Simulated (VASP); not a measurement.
Al4Ni:

```
CELL_PARAMETERS angstrom
3.58340 2.06888 3.56552
-3.58340 2.06888 3.56552
0.00000 -4.13775 3.56552
ATOMIC_POSITIONS crystal
Al 0.87051 0.62949 0.25000
Al 0.25000 0.87051 0.62949
Al 0.62949 0.25000 0.87051
Al 0.12949 0.37051 0.75000
Al 0.75000 0.12949 0.37051
Al 0.37051 0.75000 0.12949
Al 0.25000 0.25000 0.25000
Al 0.75000 0.75000 0.75000
Ni 0.00000 0.00000 0.00000
Ni 0.50000 0.50000 0.50000
```

The cell was generated, and may not be a known phase.

| Quantity | Value |
| --- | --- |
| Program | VASP 6.6.1 |
| Task | relaxation of cell and atoms |
| Functional | PBE |
| Potentials or basis | VASP PAW PBE potentials, release 64 (Al, Ni) |
| Cutoff | 600 eV |
| k mesh | 6 × 6 × 6 |
| Occupations | gaussian, width 0.1 eV |
| Spin | no spin polarisation |

At the start: pressure 0.2 GPa; volume 15.86 Å³/atom.

Where does the relaxation end?

Over 16 steps the energy falls by 7.8 meV/atom and the volume is 15.68 Å³/atom (-1.1 %); space group R-3c (No. 167, to 0.1 Å) before and after.

Step by step:
```csv
step,energy change (eV),largest force (eV/Å),pressure (GPa),volume (Å³)
1,0.0000,0.0021,0.22,158.60
2,-0.0264,0.0004,-0.34,159.08
3,-0.0588,0.0061,-1.36,160.08
4,-0.0763,0.0225,-0.23,157.81
5,-0.0772,0.0288,-0.05,157.34
6,-0.0758,0.0413,0.47,156.40
7,-0.0773,0.0315,-0.02,157.15
8,-0.0771,0.0346,0.25,156.90
9,-0.0772,0.0323,0.17,157.08
10,-0.0775,0.0238,-0.14,157.42
11,-0.0775,0.0250,-0.07,157.37
12,-0.0775,0.0245,-0.04,157.39
13,-0.0775,0.0241,-0.06,157.41
14,-0.0777,0.0210,-0.06,157.35
15,-0.0781,0.0119,0.02,157.18
16,-0.0782,0.0068,0.00,156.84
```

Final structure:
```cif
data_structure
_symmetry_space_group_name_H-M 'P 1'
_symmetry_Int_Tables_number 1
_cell_length_a 5.4134
_cell_length_b 5.4134
_cell_length_c 5.4134
_cell_angle_alpha 84.866
_cell_angle_beta 84.866
_cell_angle_gamma 84.866
_cell_volume 156.84
loop_
_atom_site_label
_atom_site_type_symbol
_atom_site_fract_x
_atom_site_fract_y
_atom_site_fract_z
_atom_site_occupancy
Al1 Al 0.87226 0.62774 0.25000 1
Al2 Al 0.25000 0.87226 0.62774 1
Al3 Al 0.62774 0.25000 0.87226 1
Al4 Al 0.12774 0.37226 0.75000 1
Al5 Al 0.75000 0.12774 0.37226 1
Al6 Al 0.37226 0.75000 0.12774 1
Al7 Al 0.25000 0.25000 0.25000 1
Al8 Al 0.75000 0.75000 0.75000 1
Ni1 Ni 0.00000 0.00000 0.00000 1
Ni2 Ni 0.50000 0.50000 0.50000 1
```

Run time: the PBE cell relaxation behind this (10 atoms in its input) took 18 min of wall time on one MPI rank of AMD EPYC 9R45 (Zen 5). The command was `mpirun -np 1 vasp_std > vasp.out`. The host was shared, so the time is rough.
